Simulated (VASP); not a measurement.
Wanted: the native input for a VASP 6.6.1 run.

```yaml
Task: relaxation of cell and atoms
Functional: PBE
Potentials_or_basis: VASP PAW PBE potentials, release 64 (Lu, Pt)
Cutoff: 600 eV
k_mesh: 3 × 3 × 3
Occupations: gaussian, width 0.1 eV
Spin: no spin polarisation
Dipole_correction: no
Further_INCAR_settings: ALGO = Normal; EDIFF = 1e-06; IBRION = 2; EDIFFG = -0.04; NSW = 90; ISIF = 3
```

The structure of Lu3Pt2 lies in POSCAR:

```
Lu3Pt2
1.0
    3.6759721500      2.1223235100      2.9285574100
   -3.6759721500      2.1223235100      2.9285574100
    0.0000000000     -4.2446470200      2.9285574100
Lu Pt
3 2
Direct
    0.0000000000      0.5000000000      0.0000000000
    0.0000000000      0.0000000000      0.5000000000
    0.5000000000      0.0000000000      0.0000000000
    0.8187567600      0.8187567600      0.8187567600
    0.1812432400      0.1812432400      0.1812432400
```

The cell was generated, and may not be a known phase.

The input as run:

INCAR

```
SYSTEM = Lu3Pt2
PREC = Accurate
ENCUT = 600
EDIFF = 1E-6
ISMEAR = 0
SIGMA = 0.1
LREAL = .False.
LASPH = .True.
NELM = 100
ALGO = Normal
ISIF = 3
LWAVE = .False.
LCHARG = .False.
GGA = PE
IBRION = 2
NSW = 90
EDIFFG = -0.04
```

KPOINTS

```
Automatic mesh
0
Gamma
  3 3 3
  0 0 0
```

Potentials or basis: VASP PAW PBE potentials, release 64 (Lu, Pt).

The run is started by

```console
$ cat potpaw_PBE.64/Lu/POTCAR potpaw_PBE.64/Pt/POTCAR > POTCAR
$ mpirun -np 1 vasp_std > vasp.out
```

Results of the run:

```json
{"Relaxed volume": "26.98 Å³/atom", "Relaxed cell": "a = 5.743 Å, b = 5.743 Å, c = 5.743 Å, α = 111.32°, β = 111.32°, γ = 111.32°", "Space group after relaxing (to 0.1 Å)": "R-3m (No. 166)", "Pressure after relaxing": "0.0 GPa", "Largest force after relaxing": "0.019 eV/Å", "Band gap on the k mesh": "zero (an odd number of electrons rules out a gap without spin polarisation)"}
```

Caveat: the k points lie up to 0.48 Å⁻¹ apart in the final cell, too coarse for converged energies and pressures of a metal; spin-orbit coupling is left out, which moves the levels of the heavy elements.

Run time: 43 min on 1 thread of Intel(R) Xeon(R) Platinum 8488C (Sapphire Rapids), on a shared host, peak memory 0.33 GiB.
